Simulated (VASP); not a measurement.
# MnHg (P4/mmm) in VASP: further runs, part 2 of 2

VASP 6.6.1. Earlier steps stand in the parts before.

## Step 4: Single point, PBE, collinear spin, ferromagnetic start

INCAR reads:

```
ALGO = Normal ; EDIFF = 1E-6
ENCUT = 520 ; GGA = PE
ISIF = 2 ; ISMEAR = -1
ISPIN = 2 ; LASPH = T
LCHARG = F ; LMAXMIX = 4
LORBIT = 11 ; LREAL = F
LWAVE = F ; MAGMOM = 0 4
NBANDS = 24 ; NELM = 150
PREC = Accurate ; SIGMA = 0.025
```

KPOINTS reads:

```
k-points
0
Gamma
  7 7 7
```

POSCAR reads:

```
MnHg
1.0
    3.2880000000      0.0000000000      0.0000000000
    0.0000000000      3.2880000000      0.0000000000
    0.0000000000      0.0000000000      3.3130000000
Hg Mn
1 1
Direct
    0.0000000000      0.0000000000      0.0000000000
    0.5000000000      0.5000000000      0.5000000000
```

Potentials or basis: VASP PAW PBE potentials, release 64 (Hg, Mn_pv).

Run with:

```
cat potpaw_PBE.64/Hg/POTCAR potpaw_PBE.64/Mn_pv/POTCAR > POTCAR
mpirun -np 1 vasp_std > vasp.out
```

OUTCAR:

```text
EDIFF = 1E-6
   ENCUT = 520
   GGA = PE
   ISIF = 2
   ISMEAR = -1
   ISPIN = 2
   LASPH = T
   LORBIT = 11
   LREAL = F
   NELM = 150
   PREC = Accurate

 ion  position               nearest neighbor table
   1  0.000  0.000  0.000-   2 2.85   2 2.85   2 2.85   2 2.85   2 2.85   2 2.85   2 2.85   2 2.85

   2  0.500  0.500  0.500-   1 2.85   1 2.85   1 2.85   1 2.85   1 2.85   1 2.85   1 2.85   1 2.85

  LATTYP: Found a simple tetragonal cell.
 ALAT       =     3.2880000000
 C/A-ratio  =     1.0076034063

  Lattice vectors:

 A1 = (   3.2880000000,   0.0000000000,   0.0000000000)
 A2 = (   0.0000000000,   3.2880000000,   0.0000000000)
 A3 = (   0.0000000000,   0.0000000000,   3.3130000000)

Analysis of symmetry for initial positions (statically):
=====================================================================
 Subroutine PRICEL returns:
 Original cell was already a primitive cell.

 Routine SETGRP: Setting up the symmetry group for a
 simple tetragonal supercell.

 Subroutine GETGRP returns: Found 16 space group operations
 (whereof 16 operations were pure point group operations)
 out of a pool of 16 trial point group operations.

The static configuration has the point symmetry D_4h.

Analysis of symmetry for dynamics (positions and initial velocities):
=====================================================================
 Subroutine PRICEL returns:
 Original cell was already a primitive cell.

 Routine SETGRP: Setting up the symmetry group for a
 simple tetragonal supercell.

 Subroutine GETGRP returns: Found 16 space group operations
 (whereof 16 operations were pure point group operations)
 out of a pool of 16 trial point group operations.

The dynamic configuration has the point symmetry D_4h.

Analysis of structural, dynamic, and magnetic symmetry:
=====================================================================
 Subroutine PRICEL returns:
 Original cell was already a primitive cell.

 Routine SETGRP: Setting up the symmetry group for a
 simple tetragonal supercell.

 Subroutine GETGRP returns: Found 16 space group operations
 (whereof 16 operations were pure point group operations)
 out of a pool of 16 trial point group operations.

The overall configuration has the point symmetry D_4h.

 Subroutine INISYM returns: Found 16 space group operations
 (whereof 16 operations are pure point group operations),
 and found     1 'primitive' translations

----------------------------------------------------------------------------------------

                                     Primitive cell

  volume of cell :      35.8167

  direct lattice vectors                    reciprocal lattice vectors
     3.288000000  0.000000000  0.000000000     0.304136253  0.000000000  0.000000000
     0.000000000  3.288000000  0.000000000     0.000000000  0.304136253  0.000000000
     0.000000000  0.000000000  3.313000000     0.000000000  0.000000000  0.301841232

  length of vectors
     3.288000000  3.288000000  3.313000000     0.304136253  0.304136253  0.301841232

  position of ions in fractional coordinates (direct lattice)
     0.000000000  0.000000000  0.000000000
     0.500000000  0.500000000  0.500000000

  ion indices of the primitive-cell ions
   primitive index   ion index
                 1           1
                 2           2

[... 60 lines left out ...]
   NGXF,Y,Z  is equivalent  to a cutoff of  24.27, 24.27, 28.10 a.u.
 SYSTEM =  unknown system
   PREC   = accura    normal or accurate (medium, high low for compatibility)
   ISTART =      0    job   : 0-new  1-cont  2-samecut
   ICHARG =      2    charge: 1-file 2-atom 10-const
   ISPIN  =      2    spin polarized calculation?
   LNONCOLLINEAR =      F non collinear calculations
   LSORBIT =      F    spin-orbit coupling
   LASPH  =      T    aspherical Exc in radial PAW
   ENCUT  =  520.0 eV  38.22 Ry    6.18 a.u.   6.11  6.11  6.16*2*pi/ulx,y,z
   NELM   =    150;   NELMIN=  2; NELMDL= -5     # of ELM steps
   EDIFF  = 0.1E-05   stopping-criterion for ELM
   LREAL  =      F    real-space projection
   EDIFFG = 0.1E-04   stopping-criterion for IOM
   NSW    =      0    number of steps for IOM
   IBRION =     -1    ionic relax: 0-MD 1-quasi-New 2-CG
   NFREE  =      0    steps in history (QN), initial steepest desc. (CG)
   ISIF   =      2    stress and relaxation
   ISYM   =      2    0-nonsym 1-usesym 2-fastsym
   POTIM  = 0.5000    time-step for ionic-motion
   TEBEG  =    0.0;   TEEND  =   0.0 temperature during run
   PSTRESS=    0.0 pullay stress
   NELECT =      25.0000    total number of electrons
   NUPDOWN=      -1.0000    fix difference up-down
   EMIN   =  10.00;   EMAX   =-10.00  energy-range for DOS
   EFERMI =   0.00;   METHOD = LEGACY
   ISMEAR =    -1;   SIGMA  =   0.03  broadening in eV -4-tet -1-fermi 0-gaus
   EFERMI_NEDOS =   21; number of points for ismear=-14 and -15
   IALGO  =     38    algorithm
   IMIX   =      4    mixing-type and parameters
     AMIX     =   0.40;   BMIX     =  1.00
     AMIX_MAG =   1.60;   BMIX_MAG =  1.00
  volume/ion in A,a.u.               =      17.91       120.85
  Fermi-wavevector in a.u.,A,eV,Ry     =   1.452200  2.744260 28.693127  2.108885
  Thomas-Fermi vector in A             =   2.569610
   LORBIT       =     11    0 simple, 1 ext, 2 COOP (PROOUT), +10 PAW based schemes
   GGA     = PE    functional components
   LHFCALC =     F    Hartree Fock is set to
   AEXX    =    0.0000 exact exchange contribution
   IVDW    =     0    specifies the selected vdW correction
   LEPSILON=     F    determine dielectric tensor
   LRPA    =     F    only Hartree local field effects (RPA)
 spin polarized calculation
  energy-cutoff  :      520.00
  volume of cell :       35.82
 maximum number of plane-waves:       977
   NGX = 13   NGY = 13   NGZ = 13

 number of electron      25.0000000 magnetization       3.9137009

 Free energy of the ion-electron system (eV)
  ---------------------------------------------------
  ext. energy  EPLUGINS =         0.00000000
  ---------------------------------------------------
  free energy    TOTEN  =        -8.50483240 eV

  energy without entropy =       -8.50407028  energy(sigma->0) =       -8.50445134

 E-fermi :   5.6941     XC(G=0): -11.7750

 val. band max:        5.6689325950   @ k =   0.4286   0.0000   0.0000
 cond. band min:       5.7282507139   @ k =   0.2857   0.0000   0.0000
 fundamental gap:      0.0593181188
 Fermi energy:         5.6941034564

 spin component 1

 k-point     1 :       0.0000    0.0000    0.0000
  band No.  band energies     occupation
      1     -44.5039      1.00000
      2     -44.4968      1.00000
      3     -44.4968      1.00000
      4      -4.0813      1.00000
      5      -2.6544      1.00000
      6      -2.6444      1.00000
[... 637 lines left out ...]
     23      23.9532      0.00000
     24      24.7453      0.00000

 [... further k-points ...]

 spin component 2

 k-point     1 :       0.0000    0.0000    0.0000
  band No.  band energies     occupation
      1     -40.4470      1.00000
      2     -40.4437      1.00000
      3     -40.4437      1.00000
      4      -3.8617      1.00000
      5      -2.6325      1.00000
      6      -2.6197      1.00000
[... 637 lines left out ...]
     23      24.4886      0.00000
     24      24.8807      0.00000

 [... further k-points ...]
[... 5 lines left out ...]
  --------------------------------------------------------------------------------------
  -------------------------------------------------------------------------------------
  Total        0.5817618      0.5817618      0.5369673      0.0000000      0.0000000     -0.0000000
  in kB       26.0238005     26.0238005     24.0200201      0.0000000      0.0000000     -0.0000000
  external PRESSURE =      25.3558737 kB  Pullay stress =       0.0000000 kB

 VOLUME and BASIS-vectors are now :
 -----------------------------------------------------------------------------
  energy-cutoff  :      520.00
  volume of cell :       35.82
      direct lattice vectors                 reciprocal lattice vectors
     3.288000000  0.000000000  0.000000000     0.304136253  0.000000000  0.000000000
     0.000000000  3.288000000  0.000000000     0.000000000  0.304136253  0.000000000
     0.000000000  0.000000000  3.313000000     0.000000000  0.000000000  0.301841232

 POSITION                                       TOTAL-FORCE (eV/Angst)
 -----------------------------------------------------------------------------------
      0.00000      0.00000      0.00000         0.000000      0.000000      0.000000
      1.64400      1.64400      1.65650         0.000000      0.000000      0.000000
 -----------------------------------------------------------------------------------
    total drift:                                0.000000      0.000000     -0.000000

  FREE ENERGIE OF THE ION-ELECTRON SYSTEM (eV)
  ---------------------------------------------------
  free  energy   TOTEN  =        -8.5048323963 eV

  energy  without entropy=       -8.5040702824  energy(sigma->0) =       -8.50445134

 total charge

# of ion       s       p       d       tot
------------------------------------------
    1        0.817   0.536   9.255  10.607
    2        0.251   6.182   4.979  11.413
--------------------------------------------------
tot          1.068   6.718  14.234  22.020

 magnetization (x)

# of ion       s       p       d       tot
------------------------------------------
    1       -0.044  -0.063   0.051  -0.057
    2        0.025   0.017   3.786   3.828
--------------------------------------------------
tot         -0.020  -0.046   3.837   3.772
```

stdout:

```text
POSCAR found type information on POSCAR HgMn
 POSCAR found :  2 types and       2 ions
 scaLAPACK will be used
 LDA part: xc-table for (Slater+PW92), standard interpolation
 POSCAR, INCAR and KPOINTS ok, starting setup
 FFT: planning ... GRIDC
 FFT: planning ... GRID_SOFT
 FFT: planning ... GRID
 WAVECAR not read
 entering main loop
```

It took 31 s on 1 thread of AMD EPYC 9R45 (Zen 5), shared host; peak memory 0.16 GiB.

Results:

- Free energy: -8.5048 eV
- Pressure: 2.5 GPa
- Net moment: 3.91 μB per cell
- Site moments: Hg -0.06; Mn +3.83 μB
- Valence electrons inside the program's atomic spheres: Hg 10.61; Mn 11.41

Stress tensor (GPa, compression positive):
```
2.60 0.00 0.00
0.00 2.60 0.00
0.00 0.00 2.40
```

Caveat: spin-orbit coupling is left out, which moves the levels of the heavy elements.

## Step 5: Single point, PBE, collinear spin, ferromagnetic start

INCAR reads:

```
SYSTEM = MnHg
PREC = Accurate
ENCUT = 520
EDIFF = 1E-6
ISMEAR = -1
SIGMA = 0.01
LREAL = .False.
LASPH = .True.
NELM = 150
ALGO = Normal
ISIF = 2
LWAVE = .False.
LCHARG = .False.
ISPIN = 2
MAGMOM = 0 4
LORBIT = 11
LMAXMIX = 4
GGA = PE
NBANDS = 24
```

KPOINTS reads:

```
Automatic mesh
0
Gamma
  7 7 7
  0 0 0
```

POSCAR is that of step 4.

Run with:

```
cat potpaw_PBE.64/Hg/POTCAR potpaw_PBE.64/Mn_pv/POTCAR > POTCAR
mpirun -np 1 vasp_std > vasp.out
```

Run time: 31 s. Hardware: 1 thread of AMD EPYC 9R45 (Zen 5), shared host; peak memory 0.16 GiB.

Results (log left out):

* Free energy: -8.5046 eV
* Pressure: 2.5 GPa
* Net moment: 3.91 μB per cell
* Site moments: Hg -0.06; Mn +3.83 μB
* Valence electrons inside the program's atomic spheres: Hg 10.61; Mn 11.41

Stress tensor (GPa, compression positive):
```
2.55 0.00 0.00
0.00 2.55 0.00
0.00 0.00 2.42
```

Levels at points of the mesh, in eV from the Fermi level:
Spin up:
```csv
k point,band 10,band 11,band 12,band 13,band 14,band 15,band 16,band 17,band 18,band 19
"(0.00, 0.00, 0.00)",-3.00,-2.98,-2.08,-2.08,-2.07,4.79,5.01,5.01,8.78,11.21
```
Spin down:
```tsv
k point	band 9	band 10	band 11	band 12	band 13	band 14
(0.00, 0.00, 0.00)	-7.09	0.31	0.33	1.45	1.45	1.46
```

Caveat: spin-orbit coupling is left out, which moves the levels of the heavy elements.

## Step 6: Single point, PBE, collinear spin, ferromagnetic start

INCAR reads:

```
SYSTEM = MnHg
PREC = Accurate
ENCUT = 520
EDIFF = 1E-7
ISMEAR = -1
SIGMA = 0.005
LREAL = .FALSE.
LASPH = .TRUE.
NELM = 150
ALGO = Normal
ISIF = 2
LWAVE = .FALSE.
LCHARG = .FALSE.
ISPIN = 2
MAGMOM = 0 4
LORBIT = 11
LMAXMIX = 4
GGA = PE
NBANDS = 24
```

KPOINTS reads:

```
Automatic mesh
0
G
  7 7 7
  0 0 0
```

POSCAR is that of step 5.

Potentials or basis: VASP PAW PBE potentials, release 64 (Hg, Mn_pv).

Run with:

```
cat potpaw_PBE.64/Hg/POTCAR potpaw_PBE.64/Mn_pv/POTCAR > POTCAR
mpirun -np 1 vasp_std > vasp.out
```

Run time: 32 s. Hardware: 1 thread of AMD EPYC 9R45 (Zen 5), shared host; peak memory 0.16 GiB.

The run converged. Its results:

```yaml
Free_energy: -8.5046 eV
Pressure: 2.5 GPa
Net_moment: 3.91 μB per cell
Site_moments: Hg -0.06; Mn +3.83 μB
Valence_electrons_inside_the_program's_atomic_spheres: Hg 10.61; Mn 11.41
```

Stress tensor (GPa, compression positive):
```
2.54 0.00 0.00
0.00 2.54 0.00
0.00 0.00 2.42
```

Levels at points of the mesh, in eV from the Fermi level:
Spin up:
| k point | band 12 | band 13 | band 14 | band 15 | band 16 | band 17 |
| --- | --- | --- | --- | --- | --- | --- |
| (0.00, 0.00, 0.00) | -2.08 | -2.08 | -2.07 | 4.79 | 5.01 | 5.01 |
Spin down:
```
           k point  band 9  band 10  band 11  band 12  band 13  band 14
(0.00, 0.00, 0.00)   -7.09     0.31     0.33     1.45     1.45     1.46
```

Caveat: spin-orbit coupling is left out, which moves the levels of the heavy elements.

## Step 7: The runs side by side

| smearing | gap on the mesh (eV) | pressure (GPa) | moment (μB) |
| --- | --- | --- | --- |
| fermi-dirac 0.05 eV | none | 2.5 | 3.91 |
| fermi-dirac 0.025 eV | none | 2.5 | 3.91 |
| fermi-dirac 0.01 eV | none | 2.5 | 3.91 |
| fermi-dirac 0.005 eV | none | 2.5 | 3.91 |

Alike in all rows: task single point; level PBE; potentials or basis VASP PAW PBE potentials, release 64 (Hg, Mn_pv); spin collinear, ferromagnetic start; cell as given; k mesh 7 × 7 × 7; cutoff (eV) 520.

Caveats: spin-orbit coupling is left out, which moves the levels of the heavy elements.

Absolute energies hang on the potentials; compare differences alone.

The gap in the log of VASP goes by the Fermi energy; the results here count the filled bands.